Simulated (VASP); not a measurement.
# SiC (F-43m) in VASP: single point with PBE0

Aim: the single point of SiC with PBE0.

Program: VASP 6.6.1. These are calculated values, not measurements. Logs are shortened: lines on timing, memory, paths and dates and some standing lists are left out, and cuts for length are marked.

## (1) The cell of the first run

The structure is cubic, space group F-43m (No. 216). Conventional cell: a = 4.380 Å, b = 4.380 Å, c = 4.380 Å, α = 90.00°, β = 90.00°, γ = 90.00°. Si (site symmetry -43m) has 4 C at 1.90 Å within 2.5 Å. Within 2.5 Å of C (site symmetry -43m) lie 4 Si at 1.90 Å.

## (2) Single point, PBE0

Contents of POSCAR:

```
SiC
1.0
   -4.3797049987      4.3797049987     -4.3797049987
    4.3797049987      4.3797049987      4.3797049987
    4.3797049987     -4.3797049987     -4.3797049987
Si C
16 16
Direct
    0.0000000000      0.0000000000      0.7500000000
    0.0000000000      0.2500000000      0.5000000000
    0.0000000000      0.5000000000      0.2500000000
    0.0000000000      0.7500000000      0.0000000000
    0.2500000000      0.0000000000      0.5000000000
    0.2500000000      0.2500000000      0.2500000000
    0.2500000000      0.5000000000      0.0000000000
    0.2500000000      0.7500000000      0.7500000000
    0.5000000000      0.0000000000      0.2500000000
    0.5000000000      0.2500000000      0.0000000000
    0.5000000000      0.5000000000      0.7500000000
    0.5000000000      0.7500000000      0.5000000000
    0.7500000000      0.0000000000      0.0000000000
    0.7500000000      0.2500000000      0.7500000000
    0.7500000000      0.5000000000      0.5000000000
    0.7500000000      0.7500000000      0.2500000000
    0.0000000000      0.0000000000      0.0000000000
    0.0000000000      0.2500000000      0.7500000000
    0.0000000000      0.5000000000      0.5000000000
    0.0000000000      0.7500000000      0.2500000000
    0.2500000000      0.0000000000      0.7500000000
    0.2500000000      0.2500000000      0.5000000000
    0.2500000000      0.5000000000      0.2500000000
    0.2500000000      0.7500000000      0.0000000000
    0.5000000000      0.0000000000      0.5000000000
    0.5000000000      0.2500000000      0.2500000000
    0.5000000000      0.5000000000      0.0000000000
    0.5000000000      0.7500000000      0.7500000000
    0.7500000000      0.0000000000      0.2500000000
    0.7500000000      0.2500000000      0.0000000000
    0.7500000000      0.5000000000      0.7500000000
    0.7500000000      0.7500000000      0.5000000000
```

Contents of INCAR.step1:

```
ALGO = Normal ; EDIFF = 1E-5
ENCUT = 520 ; GGA = PE
GGA_COMPAT = F ; ISIF = 2
ISMEAR = 0 ; LASPH = T
LREAL = Auto ; LWAVE = T
NBANDS = 86 ; NELM = 120
PREC = Accurate ; SIGMA = 0.01
```

Contents of INCAR.step2:

```
AEXX = 0.25 ; ALGO = Normal
EDIFF = 1E-6 ; ENCUT = 520
GGA = PE ; GGA_COMPAT = F
ISIF = 2 ; ISMEAR = 0
ISTART = 1 ; LASPH = T
LCHARG = T ; LELF = T
LHFCALC = T ; LREAL = Auto
LVHAR = T ; LWAVE = F
NBANDS = 86 ; NELM = 120
PREC = Accurate ; PRECFOCK = Fast
SIGMA = 0.01
```

Contents of KPOINTS:

```
k-points
0
Gamma
  1 1 1
```

Potentials or basis: VASP PAW PBE potentials, release 64 (Si, C).

Started as:

```sh
> cat potpaw_PBE.64/Si/POTCAR potpaw_PBE.64/C/POTCAR > POTCAR
> cp INCAR.step1 INCAR
> mpirun -np 1 vasp_gam > vasp.out
> cp INCAR.step2 INCAR
> mpirun -np 1 vasp_gam > vasp.out
```

OUTCAR:

```text
AEXX = 0.25
   EDIFF = 1E-6
   ENCUT = 520
   GGA = PE
   ISIF = 2
   ISMEAR = 0
   ISTART = 1
   LASPH = T
   LHFCALC = T
   LREAL = Auto
   NELM = 120
   PREC = Accurate
   PRECFOCK = Fast

 ion  position               nearest neighbor table
   1  0.000  0.000  0.750-  17 1.90  18 1.90  21 1.90  32 1.90   8 3.10  13 3.10  14 3.10   2 3.10
                             4 3.10   5 3.10   6 3.10  16 3.10  10 3.10   7 3.10  15 3.10  12 3.10
   2  0.000  0.250  0.500-  18 1.90  19 1.90  22 1.90  29 1.90   7 3.10  14 3.10  15 3.10   1 3.10
                             3 3.10   5 3.10   6 3.10  13 3.10  11 3.10   8 3.10  16 3.10   9 3.10
   3  0.000  0.500  0.250-  19 1.90  20 1.90  23 1.90  30 1.90   8 3.10  15 3.10  16 3.10   2 3.10
                             4 3.10   6 3.10   7 3.10  14 3.10  12 3.10   5 3.10  13 3.10  10 3.10
   4  0.000  0.750  0.000-  17 1.90  20 1.90  24 1.90  31 1.90   8 3.10  13 3.10  16 3.10   1 3.10
                             3 3.10   5 3.10   7 3.10  15 3.10   9 3.10   6 3.10  14 3.10  11 3.10
   5  0.250  0.000  0.500-  20 1.90  21 1.90  22 1.90  25 1.90   9 3.10  10 3.10  12 3.10   1 3.10
                             2 3.10   6 3.10   8 3.10   4 3.10  14 3.10  11 3.10   3 3.10  16 3.10
   6  0.250  0.250  0.250-  17 1.90  22 1.90  23 1.90  26 1.90   9 3.10  10 3.10  11 3.10   2 3.10
                             3 3.10   5 3.10   7 3.10   1 3.10  15 3.10  12 3.10   4 3.10  13 3.10
   7  0.250  0.500  0.000-  18 1.90  23 1.90  24 1.90  27 1.90  10 3.10  11 3.10  12 3.10   3 3.10
                             4 3.10   6 3.10   8 3.10   2 3.10  16 3.10   9 3.10   1 3.10  14 3.10
   8  0.250  0.750  0.750-  19 1.90  21 1.90  24 1.90  28 1.90   9 3.10  11 3.10  12 3.10   1 3.10
                             4 3.10   5 3.10   7 3.10   3 3.10  13 3.10  10 3.10   2 3.10  15 3.10
   9  0.500  0.000  0.250-  24 1.90  25 1.90  26 1.90  29 1.90  13 3.10  14 3.10  16 3.10   5 3.10
[... 17 lines left out ...]
  19  0.000  0.500  0.500-   2 1.90   3 1.90   8 1.90  15 1.90
  20  0.000  0.750  0.250-   3 1.90   4 1.90   5 1.90  16 1.90
  21  0.250  0.000  0.750-   1 1.90   5 1.90   8 1.90  10 1.90
  22  0.250  0.250  0.500-   2 1.90   5 1.90   6 1.90  11 1.90
[... 8 lines left out ...]
  31  0.750  0.500  0.750-   4 1.90  11 1.90  14 1.90  15 1.90
  32  0.750  0.750  0.500-   1 1.90  12 1.90  15 1.90  16 1.90

  LATTYP: Found a body centered cubic cell.
 ALAT       =     8.7594099974

  Lattice vectors:

 A1 = (  -4.3797049987,   4.3797049987,  -4.3797049987)
 A2 = (   4.3797049987,   4.3797049987,   4.3797049987)
 A3 = (   4.3797049987,  -4.3797049987,  -4.3797049987)

Analysis of symmetry for initial positions (statically):
=====================================================================
 Subroutine PRICEL returns following result:

  LATTYP: Found a face centered cubic cell.
 ALAT       =     4.3797049987

  Lattice vectors:

 A1 = (   2.1898524993,   0.0000000000,   2.1898524993)
 A2 = (  -0.0000000000,  -2.1898524993,   2.1898524994)
 A3 = (   2.1898524993,  -2.1898524993,  -0.0000000000)

  16 primitive cells build up your supercell.

 Routine SETGRP: Setting up the symmetry group for a
 body centered cubic supercell.

 Subroutine GETGRP returns: Found 24 space group operations
 (whereof 24 operations were pure point group operations)
 out of a pool of 48 trial point group operations.

The static configuration has the point symmetry T_d .

Analysis of symmetry for dynamics (positions and initial velocities):
=====================================================================
 Subroutine PRICEL returns following result:

  LATTYP: Found a face centered cubic cell.
 ALAT       =     4.3797049987

  Lattice vectors:

 A1 = (   2.1898524993,   0.0000000000,   2.1898524993)
 A2 = (  -0.0000000000,  -2.1898524993,   2.1898524994)
 A3 = (   2.1898524993,  -2.1898524993,  -0.0000000000)

  16 primitive cells build up your supercell.

 Routine SETGRP: Setting up the symmetry group for a
 body centered cubic supercell.

 Subroutine GETGRP returns: Found 24 space group operations
 (whereof 24 operations were pure point group operations)
 out of a pool of 48 trial point group operations.

The dynamic configuration has the point symmetry T_d .

 Subroutine INISYM returns: Found 24 space group operations
 (whereof 24 operations are pure point group operations),
 and found    16 'primitive' translations

----------------------------------------------------------------------------------------

                                     Primitive cell

  volume of cell :      21.0027

  direct lattice vectors                    reciprocal lattice vectors
     2.189852499  0.000000000  2.189852499     0.228325880  0.228325880  0.228325880
    -0.000000000 -2.189852499  2.189852499    -0.228325880 -0.228325880  0.228325880
     2.189852499 -2.189852499 -0.000000000     0.228325880 -0.228325880 -0.228325880

  length of vectors
     3.096919104  3.096919104  3.096919104     0.395472026  0.395472026  0.395472026

  position of ions in fractional coordinates (direct lattice)
     0.250000000  0.250000000  0.250000000
     0.000000000  0.000000000  0.000000000

  ion indices of the primitive-cell ions
   primitive index   ion index
                 1           1
                 2          17

----------------------------------------------------------------------------------------

 KPOINTS: k-points

Automatic generation of k-mesh.
 Grid dimensions read from file:
 generate k-points for:    1    1    1

 Generating k-lattice:

  Cartesian coordinates                     Fractional coordinates (reciprocal lattice)
     0.000000000  0.114162940 -0.114162940     1.000000000  0.000000000  0.000000000
     0.114162940  0.114162940  0.000000000     0.000000000  1.000000000  0.000000000
     0.114162940  0.000000000 -0.114162940     0.000000000  0.000000000  1.000000000

  Length of vectors
     0.161450778  0.161450778  0.161450778

  Shift w.r.t. Gamma in fractional coordinates (k-lattice)
     0.000000000  0.000000000  0.000000000

 Subroutine IBZKPT returns following result:
 ===========================================

 Found      1 irreducible k-points:

 Following reciprocal coordinates:
            Coordinates               Weight
  0.000000  0.000000  0.000000      1.000000
   k-points           NKPTS =      1   k-points in BZ     NKDIM =      1   number of bands    NBANDS=     86
   number of dos      NEDOS =    301   number of ions     NIONS =     32
   total plane-waves  NPLWV = 175616
   dimension x,y,z NGX =    56 NGY =   56 NGZ =   56
   dimension x,y,z NGXF=   112 NGYF=  112 NGZF=  112
   ions per type =              16  16
   NGX,Y,Z   is equivalent  to a cutoff of  12.27, 12.27, 12.27 a.u.
   NGXF,Y,Z  is equivalent  to a cutoff of  24.55, 24.55, 24.55 a.u.
 SYSTEM =  unknown system
   PREC   = accura    normal or accurate (medium, high low for compatibility)
   ISTART =      1    job   : 0-new  1-cont  2-samecut
   ICHARG =      0    charge: 1-file 2-atom 10-const
   ISPIN  =      1    spin polarized calculation?
   LNONCOLLINEAR =      F non collinear calculations
   LSORBIT =      F    spin-orbit coupling
   LASPH  =      T    aspherical Exc in radial PAW
   ENCUT  =  520.0 eV  38.22 Ry    6.18 a.u.  14.10 14.10 14.10*2*pi/ulx,y,z
   NELM   =    120;   NELMIN=  2; NELMDL=  0     # of ELM steps
   EDIFF  = 0.1E-05   stopping-criterion for ELM
   LREAL  =      T    real-space projection
   EDIFFG = 0.1E-04   stopping-criterion for IOM
   NSW    =      0    number of steps for IOM
   IBRION =     -1    ionic relax: 0-MD 1-quasi-New 2-CG
   NFREE  =      0    steps in history (QN), initial steepest desc. (CG)
   ISIF   =      2    stress and relaxation
   ISYM   =      3    0-nonsym 1-usesym 2-fastsym
   POTIM  = 0.5000    time-step for ionic-motion
   TEBEG  =    0.0;   TEEND  =   0.0 temperature during run
   PSTRESS=    0.0 pullay stress
   NELECT =     128.0000    total number of electrons
   NUPDOWN=      -1.0000    fix difference up-down
   EMIN   =  10.00;   EMAX   =-10.00  energy-range for DOS
   EFERMI =   0.00;   METHOD = LEGACY
   ISMEAR =     0;   SIGMA  =   0.01  broadening in eV -4-tet -1-fermi 0-gaus
   EFERMI_NEDOS =   21; number of points for ismear=-14 and -15
   IALGO  =     38    algorithm
   IMIX   =      1    mixing-type and parameters
     AMIX     =   0.40;   BMIX     =  1.00
     AMIX_MAG =   1.60;   BMIX_MAG =  1.00
  volume/ion in A,a.u.               =      10.50        70.87
  Fermi-wavevector in a.u.,A,eV,Ry     =   1.186716  2.242567 19.161000  1.408294
  Thomas-Fermi vector in A             =   2.322882
   LORBIT       =      0    0 simple, 1 ext, 2 COOP (PROOUT), +10 PAW based schemes
   GGA     = PE    functional components
   LHFCALC =     T    Hartree Fock is set to
   PRECFOCK=fast      Normal, Fast or Accurate (Low or Medium for compatibility)
   ENCUT4O =  -1.0   cutoff for four orbital integrals eV
   NKREDX  =     1    reduce k-point grid by
   NKREDY  =     1    reduce k-point grid by
   NKREDZ  =     1    reduce k-point grid by
   AEXX    =    0.2500 exact exchange contribution
   HFSCREEN=    0.0000 screening length (either q_TF or 0.3 A-1)
   HFSCREENC=   0.0000 screening length for correlation (either q_TF or 0.3 A-1)
   ENCUTFOCK=  -1.0 apply spherical cutoff to Coloumb kernel
   IVDW    =     0    specifies the selected vdW correction
   LEPSILON=     F    determine dielectric tensor
   LRPA    =     F    only Hartree local field effects (RPA)
 non-spin polarized calculation
 Gauss-broadening in eV      SIGMA  =   0.01
  energy-cutoff  :      520.00
  volume of cell :      336.04
 maximum number of plane-waves:      4475
  NGX = 30; NGY = 30; NGZ = 30

 number of electron     127.9999986 magnetization

 Free energy of the ion-electron system (eV)
  ---------------------------------------------------
  ext. energy  EPLUGINS =         0.00000000
  ---------------------------------------------------
  free energy    TOTEN  =      -294.49867494 eV

  energy without entropy =     -294.49867494  energy(sigma->0) =     -294.49867494

 E-fermi :   6.9677     XC(G=0):  -8.8831

 val. band max:        6.9031580418   @ k =   0.0000   0.0000   0.0000
 cond. band min:      10.0808828237   @ k =   0.0000   0.0000   0.0000
 fundamental gap:      3.1777247820
 Fermi energy:         6.9676575134

 k-point     1 :       0.0000    0.0000    0.0000
  band No.  band energies     occupation
      1      -9.9184      2.00000
      2      -6.6684      2.00000
      3      -6.6684      2.00000
      4      -6.6684      2.00000
      5      -6.6684      2.00000
      6      -6.6684      2.00000
[... 68 lines left out ...]
     75      14.4311      0.00000
     76      14.4311      0.00000
 [bands above 76 left out]

------------------------ aborting loop because EDIFF is reached ----------------------------------------

  FORCE on cell =-STRESS in cart. coord.  units (eV):
  Direction    XX          YY          ZZ          XY          YZ          ZX
  --------------------------------------------------------------------------------------
  -------------------------------------------------------------------------------------
  Total       -8.6754798     -8.6754798     -8.6754798      0.0000000     -0.0000000      0.0000000
  in kB      -41.3627609    -41.3627609    -41.3627609      0.0000000     -0.0000000      0.0000000
  external PRESSURE =     -41.3627609 kB  Pullay stress =       0.0000000 kB

 VOLUME and BASIS-vectors are now :
 -----------------------------------------------------------------------------
  energy-cutoff  :      520.00
  volume of cell :      336.04
      direct lattice vectors                 reciprocal lattice vectors
    -4.379704999  4.379704999 -4.379704999     0.000000000  0.114162940 -0.114162940
     4.379704999  4.379704999  4.379704999     0.114162940  0.114162940  0.000000000
     4.379704999 -4.379704999 -4.379704999     0.114162940  0.000000000 -0.114162940

 POSITION                                       TOTAL-FORCE (eV/Angst)
 -----------------------------------------------------------------------------------
      3.28478     -3.28478     -3.28478         0.000000      0.000000      0.000000
      3.28478     -1.09493     -1.09493         0.000000      0.000000      0.000000
      3.28478      1.09493      1.09493         0.000000      0.000000     -0.000000
      3.28478      3.28478      3.28478        -0.000000     -0.000000     -0.000000
      1.09493     -1.09493     -3.28478        -0.000000     -0.000000     -0.000000
      1.09493      1.09493     -1.09493         0.000000     -0.000000     -0.000000
[... 24 lines left out ...]
      2.18985      2.18985     -4.37970        -0.000000      0.000000      0.000000
      2.18985      4.37970     -2.18985        -0.000000      0.000000      0.000000
 -----------------------------------------------------------------------------------
    total drift:                                0.000117      0.000117     -0.000117

  FREE ENERGIE OF THE ION-ELECTRON SYSTEM (eV)
  ---------------------------------------------------
  free  energy   TOTEN  =      -294.4986749401 eV

  energy  without entropy=     -294.4986749401  energy(sigma->0) =     -294.49867494
```

It took 4 min on 1 thread of Intel Xeon 8481C, shared host; peak memory 0.46 GiB.

Results:

```yaml
Free_energy: -294.4987 eV
Pressure: -4.1 GPa
Band_gap_on_the_k_mesh: 3.18 eV
```

Caveat: the k points lie up to 1.01 Å⁻¹ apart; the PAW data sets were made with another functional, which shifts forces and pressure a little; an odd mesh through Γ misses points on the zone boundary, where band edges can lie.
